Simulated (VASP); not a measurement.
# GaP in VASP: a series of runs

GaP is run at these levels: PBE; tasks: single point.

All numbers are computed with VASP 6.6.1; they aren't measurements. Logs are shortened: lines on timing, memory, paths and dates and some standing lists are left out, and cuts for length are marked.

## 1. The cell of the first run

Symmetry: F-43m, No. 216, cubic system. Conventional cell: a = 5.369 Å, b = 5.369 Å, c = 5.369 Å, α = 90.00°, β = 90.00°, γ = 90.00°. Within 3.1 Å of Ga (site symmetry -43m) lie 4 P at 2.32 Å. Within 3.1 Å of P (site symmetry -43m) lie 4 Ga at 2.32 Å.

## 2. Single point, PBE (strain -1.5%)

File INCAR:

```
SYSTEM = GaP
PREC = Accurate
ENCUT = 520
EDIFF = 1E-6
ISMEAR = 0
SIGMA = 0.01
LREAL = .False.
LASPH = .True.
NELM = 80
ALGO = Normal
ISIF = 2
LWAVE = .False.
LCHARG = .True.
GGA = PE
LELF = .True.
LVHAR = .True.
NBANDS = 16
```

File KPOINTS:

```
regular mesh
0
Gamma
  4 4 4
  0 0 0
```

File POSCAR:

```
GaP
1.0
    0.0000000000      2.6845183053      2.6845183053
    2.6845183053      0.0000000000      2.6845183053
    2.6845183053      2.6845183053      0.0000000000
Ga P
1 1
Direct
    0.0000000000      0.0000000000      0.0000000000
    0.2500000000      0.2500000000      0.2500000000
```

Potentials or basis: VASP PAW PBE potentials, release 64 (Ga_d, P).

Started as:

```console
cat potpaw_PBE.64/Ga_d/POTCAR potpaw_PBE.64/P/POTCAR > POTCAR
mpirun -np 1 vasp_std > vasp.out
```

OUTCAR:

```text
SYSTEM = GaP
   PREC = Accurate
   ENCUT = 520
   EDIFF = 1E-6
   ISMEAR = 0
   LREAL = .False.
   LASPH = .True.
   NELM = 80
   ISIF = 2
   GGA = PE

 ion  position               nearest neighbor table
   1  0.000  0.000  0.000-   2 2.32   2 2.32   2 2.32   2 2.32
   2  0.250  0.250  0.250-   1 2.32   1 2.32   1 2.32   1 2.32

  LATTYP: Found a face centered cubic cell.
 ALAT       =     5.3690366106

  Lattice vectors:

 A1 = (   0.0000000000,   2.6845183053,   2.6845183053)
 A2 = (   2.6845183053,   0.0000000000,   2.6845183053)
 A3 = (   2.6845183053,   2.6845183053,   0.0000000000)

Analysis of symmetry for initial positions (statically):
=====================================================================
 Subroutine PRICEL returns:
 Original cell was already a primitive cell.

 Routine SETGRP: Setting up the symmetry group for a
 face centered cubic supercell.

 Subroutine GETGRP returns: Found 24 space group operations
 (whereof 24 operations were pure point group operations)
 out of a pool of 48 trial point group operations.

The static configuration has the point symmetry T_d .

Analysis of symmetry for dynamics (positions and initial velocities):
=====================================================================
 Subroutine PRICEL returns:
 Original cell was already a primitive cell.

 Routine SETGRP: Setting up the symmetry group for a
 face centered cubic supercell.

 Subroutine GETGRP returns: Found 24 space group operations
 (whereof 24 operations were pure point group operations)
 out of a pool of 48 trial point group operations.

The dynamic configuration has the point symmetry T_d .

 Subroutine INISYM returns: Found 24 space group operations
 (whereof 24 operations are pure point group operations),
 and found     1 'primitive' translations

----------------------------------------------------------------------------------------

                                     Primitive cell

  volume of cell :      38.6927

  direct lattice vectors                    reciprocal lattice vectors
     0.000000000  2.684518305  2.684518305    -0.186253154  0.186253154  0.186253154
     2.684518305  0.000000000  2.684518305     0.186253154 -0.186253154  0.186253154
     2.684518305  2.684518305  0.000000000     0.186253154  0.186253154 -0.186253154

  length of vectors
     3.796482196  3.796482196  3.796482196     0.322599925  0.322599925  0.322599925

[... 62 lines left out ...]
   NELM   =     80;   NELMIN=  2; NELMDL= -5     # of ELM steps
   EDIFF  = 0.1E-05   stopping-criterion for ELM
   LREAL  =      F    real-space projection
   EDIFFG = 0.1E-04   stopping-criterion for IOM
   NSW    =      0    number of steps for IOM
   IBRION =     -1    ionic relax: 0-MD 1-quasi-New 2-CG
   NFREE  =      0    steps in history (QN), initial steepest desc. (CG)
   ISIF   =      2    stress and relaxation
   ISYM   =      2    0-nonsym 1-usesym 2-fastsym
   POTIM  = 0.5000    time-step for ionic-motion
   TEBEG  =    0.0;   TEEND  =   0.0 temperature during run
   PSTRESS=    0.0 pullay stress
   NELECT =      18.0000    total number of electrons
   NUPDOWN=      -1.0000    fix difference up-down
   EMIN   =  10.00;   EMAX   =-10.00  energy-range for DOS
   EFERMI =   0.00;   METHOD = LEGACY
   ISMEAR =     0;   SIGMA  =   0.01  broadening in eV -4-tet -1-fermi 0-gaus
   EFERMI_NEDOS =   21; number of points for ismear=-14 and -15
   IALGO  =     38    algorithm
   IMIX   =      4    mixing-type and parameters
     AMIX     =   0.40;   BMIX     =  1.00
     AMIX_MAG =   1.60;   BMIX_MAG =  1.00
  volume/ion in A,a.u.               =      19.35       130.56
  Fermi-wavevector in a.u.,A,eV,Ry     =   1.268497  2.397111 21.892911  1.609084
  Thomas-Fermi vector in A             =   2.401588
   LORBIT       =      0    0 simple, 1 ext, 2 COOP (PROOUT), +10 PAW based schemes
   GGA     = PE    functional components
   LHFCALC =     F    Hartree Fock is set to
   AEXX    =    0.0000 exact exchange contribution
   IVDW    =     0    specifies the selected vdW correction
   LEPSILON=     F    determine dielectric tensor
   LRPA    =     F    only Hartree local field effects (RPA)
 non-spin polarized calculation
 Gauss-broadening in eV      SIGMA  =   0.01
  energy-cutoff  :      520.00
  volume of cell :       38.69
 maximum number of plane-waves:      1056
   NGX = 15   NGY = 15   NGZ = 15

 number of electron      17.9999989 magnetization

 Free energy of the ion-electron system (eV)
  ---------------------------------------------------
  ext. energy  EPLUGINS =         0.00000000
  ---------------------------------------------------
  free energy    TOTEN  =        -8.91969607 eV

  energy without entropy =       -8.91969607  energy(sigma->0) =       -8.91969607

 E-fermi :   5.2351     XC(G=0): -10.0183

 val. band max:        5.1721530009   @ k =   0.0000   0.0000   0.0000
 cond. band min:       6.7018655933   @ k =   0.5000   0.5000   0.0000
 fundamental gap:      1.5297125924
 Fermi energy:         5.2350754443

 k-point     1 :       0.0000    0.0000    0.0000
  band No.  band energies     occupation
      1      -9.5080      2.00000
      2      -9.5080      2.00000
      3      -9.5080      2.00000
      4      -9.3951      2.00000
      5      -9.3951      2.00000
      6      -7.6781      2.00000
[... 129 lines left out ...]
      3      -9.4398      2.00000
      4      -9.4129      2.00000
      5      -9.3851      2.00000
      6      -4.3759      2.00000
[... 8 lines left out ...]
     15      17.2690      0.00000
     16      19.2131      0.00000

------------------------ aborting loop because EDIFF is reached ----------------------------------------

  FORCE on cell =-STRESS in cart. coord.  units (eV):
  Direction    XX          YY          ZZ          XY          YZ          ZX
  --------------------------------------------------------------------------------------
  -------------------------------------------------------------------------------------
  Total        1.7634071      1.7634071      1.7634071      0.0000000      0.0000000      0.0000000
  in kB       73.0186938     73.0186938     73.0186938      0.0000000      0.0000000      0.0000000
  external PRESSURE =      73.0186938 kB  Pullay stress =       0.0000000 kB

 VOLUME and BASIS-vectors are now :
 -----------------------------------------------------------------------------
  energy-cutoff  :      520.00
  volume of cell :       38.69
      direct lattice vectors                 reciprocal lattice vectors
     0.000000000  2.684518305  2.684518305    -0.186253154  0.186253154  0.186253154
     2.684518305  0.000000000  2.684518305     0.186253154 -0.186253154  0.186253154
     2.684518305  2.684518305  0.000000000     0.186253154  0.186253154 -0.186253154

 POSITION                                       TOTAL-FORCE (eV/Angst)
 -----------------------------------------------------------------------------------
      0.00000      0.00000      0.00000        -0.000000     -0.000000      0.000000
      1.34226      1.34226      1.34226         0.000000      0.000000     -0.000000
 -----------------------------------------------------------------------------------
    total drift:                                0.000002      0.000002      0.000002

  FREE ENERGIE OF THE ION-ELECTRON SYSTEM (eV)
  ---------------------------------------------------
  free  energy   TOTEN  =        -8.9196960731 eV

  energy  without entropy=       -8.9196960731  energy(sigma->0) =       -8.91969607
```

OSZICAR:

```text
N       E                     dE             d eps       ncg     rms          rms(c)
DAV:   1     0.810593940098E+02    0.81059E+02   -0.87417E+03   256   0.164E+03
DAV:   2    -0.299401584851E+01   -0.84053E+02   -0.79409E+02   296   0.306E+02
DAV:   3    -0.912811220731E+01   -0.61341E+01   -0.61162E+01   320   0.647E+01
DAV:   4    -0.923117603266E+01   -0.10306E+00   -0.10305E+00   304   0.923E+00
DAV:   5    -0.923267598009E+01   -0.14999E-02   -0.14992E-02   328   0.892E-01    0.450E+00
DAV:   6    -0.895278725075E+01    0.27989E+00   -0.40309E-01   376   0.114E+01    0.303E+00
DAV:   7    -0.891815075284E+01    0.34636E-01   -0.11643E-01   344   0.235E+00    0.121E+00
DAV:   8    -0.891901609250E+01   -0.86534E-03   -0.16106E-02   312   0.154E+00    0.247E-01
DAV:   9    -0.891953598501E+01   -0.51989E-03   -0.15344E-03   296   0.528E-01    0.784E-02
DAV:  10    -0.891961512976E+01   -0.79145E-04   -0.12625E-04   360   0.135E-01    0.371E-02
DAV:  11    -0.891969629151E+01   -0.81162E-04   -0.10606E-04   296   0.847E-02    0.517E-03
DAV:  12    -0.891969607308E+01    0.21843E-06   -0.28107E-06   304   0.218E-02
   1 F= -.89196961E+01 E0= -.89196961E+01  d E =-.168768E-20
```

stdout:

```text
POSCAR found type information on POSCAR GaP
 POSCAR found :  2 types and       2 ions
 scaLAPACK will be used
 LDA part: xc-table for (Slater+PW92), standard interpolation
 POSCAR, INCAR and KPOINTS ok, starting setup
 FFT: planning ... GRIDC
 FFT: planning ... GRID_SOFT
 FFT: planning ... GRID
 WAVECAR not read
 entering main loop
```

It took 7.7 s on 1 thread of Intel Xeon Platinum 8488C (Sapphire Rapids), shared host; peak memory 0.15 GiB.

Results:

```yaml
Free_energy: -8.9197 eV
Pressure: 7.3 GPa
Band_gap_on_the_k_mesh: 1.53 eV, indirect (least direct gap 2.20 eV)
```

Levels at points of the mesh, in eV from the valence-band top:
```tsv
k point	band 7	band 8	band 9	band 10	band 11	band 12
(0.00, 0.00, 0.00)	0.00	0.00	0.00	2.20	3.84	3.84
(0.50, 0.00, 0.00)	-6.92	-1.19	-1.19	1.79	4.68	4.68
(0.50, 0.50, 0.00)	-7.00	-2.86	-2.86	1.53	1.75	10.92
```

Caveat: the k points lie up to 0.51 Å⁻¹ apart; the cell differs from its parent crystal (strain -1.5%).

## 3. Single point, PBE (strain along [111] +2.0%)

File INCAR:

```
PREC     = Accurate       # precision mode
ENCUT    = 520            # plane-wave cutoff, eV
EDIFF    = 1E-6           # SCF threshold, eV
ISMEAR   = 0              # smearing method
SIGMA    = 0.01           # smearing width, eV
LREAL    = F              # projectors in reciprocal space
LASPH    = T              # aspherical terms in the spheres
NELM     = 80             # most SCF steps
ALGO     = Normal         # electronic algorithm
ISIF     = 2              # what is computed and relaxed
LWAVE    = F              # write WAVECAR
LCHARG   = F              # write CHGCAR
GGA      = PE             # functional
NBANDS   = 16             # bands
```

File KPOINTS:

```
regular mesh
0
Gamma
  4 4 4
```

File POSCAR:

```
GaP
1.0
    0.0363386573      2.7617379519      2.7617379519
    2.7617379519      0.0363386573      2.7617379519
    2.7617379519      2.7617379519      0.0363386573
Ga P
1 1
Direct
    0.0007838506      0.0007838506      0.0007838506
    0.2492161494      0.2492161494      0.2492161494
```

Potentials or basis: VASP PAW PBE potentials, release 64 (Ga_d, P).

Started as:

```console
cat potpaw_PBE.64/Ga_d/POTCAR potpaw_PBE.64/P/POTCAR > POTCAR
mpirun -np 1 vasp_std > vasp.out
```

OUTCAR:

```text
PREC = Accurate
   ENCUT = 520
   EDIFF = 1E-6
   ISMEAR = 0
   LREAL = F
   LASPH = T
   NELM = 80
   ISIF = 2
   GGA = PE

 ion  position               nearest neighbor table
   1  0.001  0.001  0.001-   2 2.37   2 2.37   2 2.37   2 2.39
   2  0.249  0.249  0.249-   1 2.37   1 2.37   1 2.37   1 2.39

  LATTYP: Found a trigonal (rhomboedric) cell.
 ALAT       =     3.9058563117
 COS(alpha) =     0.5131134770

  Lattice vectors:

 A1 = (   0.0363386573,   2.7617379519,   2.7617379519)
 A2 = (   2.7617379519,   0.0363386573,   2.7617379519)
 A3 = (   2.7617379519,   2.7617379519,   0.0363386573)

Analysis of symmetry for initial positions (statically):
=====================================================================
 Subroutine PRICEL returns:
 Original cell was already a primitive cell.

 Routine SETGRP: Setting up the symmetry group for a
 trigonal (rhombohedral) supercell.

 Subroutine GETGRP returns: Found  6 space group operations
 (whereof  6 operations were pure point group operations)
 out of a pool of 12 trial point group operations.

The static configuration has the point symmetry C_3v.

Analysis of symmetry for dynamics (positions and initial velocities):
=====================================================================
 Subroutine PRICEL returns:
 Original cell was already a primitive cell.

 Routine SETGRP: Setting up the symmetry group for a
 trigonal (rhombohedral) supercell.

 Subroutine GETGRP returns: Found  6 space group operations
 (whereof  6 operations were pure point group operations)
 out of a pool of 12 trial point group operations.

The dynamic configuration has the point symmetry C_3v.

 Subroutine INISYM returns: Found  6 space group operations
 (whereof  6 operations are pure point group operations),
 and found     1 'primitive' translations

----------------------------------------------------------------------------------------

[... 99 lines left out ...]
     AMIX     =   0.40;   BMIX     =  1.00
     AMIX_MAG =   1.60;   BMIX_MAG =  1.00
  volume/ion in A,a.u.               =      20.65       139.34
  Fermi-wavevector in a.u.,A,eV,Ry     =   1.241249  2.345620 20.962473  1.540698
  Thomas-Fermi vector in A             =   2.375655
   LORBIT       =      0    0 simple, 1 ext, 2 COOP (PROOUT), +10 PAW based schemes
   GGA     = PE    functional components
   LHFCALC =     F    Hartree Fock is set to
   AEXX    =    0.0000 exact exchange contribution
   IVDW    =     0    specifies the selected vdW correction
   LEPSILON=     F    determine dielectric tensor
   LRPA    =     F    only Hartree local field effects (RPA)
 non-spin polarized calculation
 Gauss-broadening in eV      SIGMA  =   0.01
  energy-cutoff  :      520.00
  volume of cell :       41.30
 maximum number of plane-waves:      1122
 NGX is ok and might be reduce to    30
   NGX = 15   NGY = 15   NGZ = 15

 number of electron      17.9999996 magnetization

 Free energy of the ion-electron system (eV)
  ---------------------------------------------------
  ext. energy  EPLUGINS =         0.00000000
  ---------------------------------------------------
  free energy    TOTEN  =        -8.98203777 eV

  energy without entropy =       -8.98203777  energy(sigma->0) =       -8.98203777

 E-fermi :   4.5956     XC(G=0):  -9.7204

 val. band max:        4.5455401992   @ k =   0.0000   0.0000   0.0000
 cond. band min:       6.0237837379   @ k =   0.5000   0.0000  -0.0000
 fundamental gap:      1.4782435387
 Fermi energy:         4.5955699650

 k-point     1 :       0.0000    0.0000    0.0000
  band No.  band energies     occupation
      1     -10.0705      2.00000
      2     -10.0705      2.00000
      3     -10.0695      2.00000
      4      -9.9779      2.00000
      5      -9.9779      2.00000
      6      -7.8542      2.00000
[... 224 lines left out ...]
      3     -10.0486      2.00000
      4      -9.9719      2.00000
      5      -9.9719      2.00000
      6      -5.9346      2.00000
[... 8 lines left out ...]
     15      16.0339      0.00000
     16      16.0339      0.00000

------------------------ aborting loop because EDIFF is reached ----------------------------------------

  FORCE on cell =-STRESS in cart. coord.  units (eV):
  Direction    XX          YY          ZZ          XY          YZ          ZX
  --------------------------------------------------------------------------------------
  -------------------------------------------------------------------------------------
  Total        0.2980504      0.2980504      0.2980504     -0.2267303     -0.2267303     -0.2267303
  in kB       11.5632442     11.5632442     11.5632442     -8.7962902     -8.7962902     -8.7962902
  external PRESSURE =      11.5632442 kB  Pullay stress =       0.0000000 kB

 VOLUME and BASIS-vectors are now :
 -----------------------------------------------------------------------------
  energy-cutoff  :      520.00
  volume of cell :       41.30
      direct lattice vectors                 reciprocal lattice vectors
     0.036338657  2.761737952  2.761737952    -0.184658437  0.182260275  0.182260275
     2.761737952  0.036338657  2.761737952     0.182260275 -0.184658437  0.182260275
     2.761737952  2.761737952  0.036338657     0.182260275  0.182260275 -0.184658437

 POSITION                                       TOTAL-FORCE (eV/Angst)
 -----------------------------------------------------------------------------------
      0.00436      0.00436      0.00436         0.001602      0.001602      0.001602
      1.38560      1.38560      1.38560        -0.001602     -0.001602     -0.001602
 -----------------------------------------------------------------------------------
    total drift:                                0.000009      0.000009      0.000009

  FREE ENERGIE OF THE ION-ELECTRON SYSTEM (eV)
  ---------------------------------------------------
  free  energy   TOTEN  =        -8.9820377661 eV

  energy  without entropy=       -8.9820377661  energy(sigma->0) =       -8.98203777
```

stdout:

```text
POSCAR found type information on POSCAR GaP
 POSCAR found :  2 types and       2 ions
 scaLAPACK will be used
 LDA part: xc-table for (Slater+PW92), standard interpolation
 POSCAR, INCAR and KPOINTS ok, starting setup
 FFT: planning ... GRIDC
 FFT: planning ... GRID_SOFT
 FFT: planning ... GRID
 WAVECAR not read
 entering main loop
```

It took 12 s on 1 thread of Intel Xeon Platinum 8488C (Sapphire Rapids), shared host; peak memory 0.16 GiB.

Results:

```
Free energy            : -8.9820 eV
Pressure               : 1.2 GPa
Band gap on the k mesh : 1.48 eV, indirect (least direct gap 1.58 eV)
```

Forces on the atoms (eV/Å):
```
Ga   0.002  0.002  0.002
P   -0.002 -0.002 -0.002
```

Stress tensor (GPa, compression positive):
```
 1.16 -0.88 -0.88
-0.88  1.16 -0.88
-0.88 -0.88  1.16
```

Levels at points of the mesh, in eV from the valence-band top:
| k point | band 6 | band 7 | band 8 | band 9 | band 10 | band 11 | band 12 | band 13 |
| --- | --- | --- | --- | --- | --- | --- | --- | --- |
| (0.00, 0.00, 0.00) | -12.40 | -0.15 | 0.00 | 0.00 | 1.58 | 3.69 | 3.89 | 3.89 |
| (0.50, 0.00, 0.00) | -10.36 | -6.58 | -1.21 | -1.14 | 1.48 | 4.57 | 4.67 | 8.15 |
| (0.50, 0.50, 0.00) | -9.51 | -6.73 | -2.75 | -2.60 | 1.57 | 1.82 | 10.34 | 10.35 |
| (0.50, 0.50, 0.50) | -10.48 | -6.62 | -1.05 | -1.05 | 1.74 | 4.74 | 4.74 | 8.26 |

Caveat: the k points lie up to 0.50 Å⁻¹ apart; the cell differs from its parent crystal (strain along [111] +2.0%). A k mesh can miss the band edges.

## 4. Single point, PBE (uniaxial z strain +5.0%)

File INCAR:

```
SYSTEM = GaP
PREC = Accurate
ENCUT = 520
EDIFF = 1E-6
ISMEAR = 0
SIGMA = 0.01
LREAL = .False.
LASPH = .True.
NELM = 80
ALGO = Normal
ISIF = 2
LWAVE = .False.
LCHARG = .True.
GGA = PE
LELF = .True.
LVHAR = .True.
NBANDS = 16
```

File KPOINTS:

```
Automatic mesh
0
Gamma
  4 4 4
  0 0 0
```

File POSCAR:

```
GaP
1.0
    0.0000000000      2.7253992947      2.8616692594
    2.7253992947      0.0000000000      2.8616692594
    2.7253992947      2.7253992947      0.0000000000
Ga P
1 1
Direct
    0.0000000000      0.0000000000      0.0000000000
    0.2500000000      0.2500000000      0.2500000000
```

Started as:

```console
cat potpaw_PBE.64/Ga_d/POTCAR potpaw_PBE.64/P/POTCAR > POTCAR
mpirun -np 1 vasp_std > vasp.out
```

Run time: 11 s. Hardware: 1 thread of Intel Xeon Platinum 8488C (Sapphire Rapids), shared host; peak memory 0.16 GiB.

The run converged. Its results:

- Free energy: -8.9705 eV
- Pressure: -1.1 GPa
- Band gap on the k mesh: 1.30 eV, direct

Stress tensor (GPa, compression positive):
```
 0.16  0.00  0.00
 0.00  0.16  0.00
 0.00  0.00 -3.74
```

Levels at points of the mesh, in eV from the valence-band top:
```tsv
k point	band 7	band 8	band 9	band 10	band 11	band 12
(0.00, 0.00, 0.00)	-0.29	0.00	0.00	1.30	3.75	3.75
(0.50, 0.00, 0.00)	-6.47	-1.34	-0.95	1.36	4.49	4.78
(0.50, 0.50, 0.00)	-6.85	-2.40	-2.40	1.86	2.05	10.12
(0.50, 0.00, 0.50)	-6.54	-2.73	-2.71	1.53	1.60	9.96
```

Caveat: the k points lie up to 0.49 Å⁻¹ apart; the cell differs from its parent crystal (uniaxial z strain +5.0%).

## 5. The runs side by side

| cell | gap on the mesh (eV) | pressure (GPa) |
| --- | --- | --- |
| a = 3.796 Å, angles 60.0°, 2 atoms | 1.53 | 7.3 |
| a = 3.906 Å, angles 59.1°, 2 atoms | 1.48 | 1.2 |
| a = 3.952, b = 3.952, c = 3.854 Å, angles 60.8, 60.8, 58.4°, 2 atoms | 1.30 | -1.1 |

Alike in all rows: task single point; level PBE; potentials or basis VASP PAW PBE potentials, release 64 (Ga_d, P); no spin polarisation; k mesh 4 × 4 × 4; cutoff (eV) 520; smearing gaussian 0.01 eV.

Caveats: all runs use coarse meshes.

Absolute energies hang on the potentials; compare differences alone.
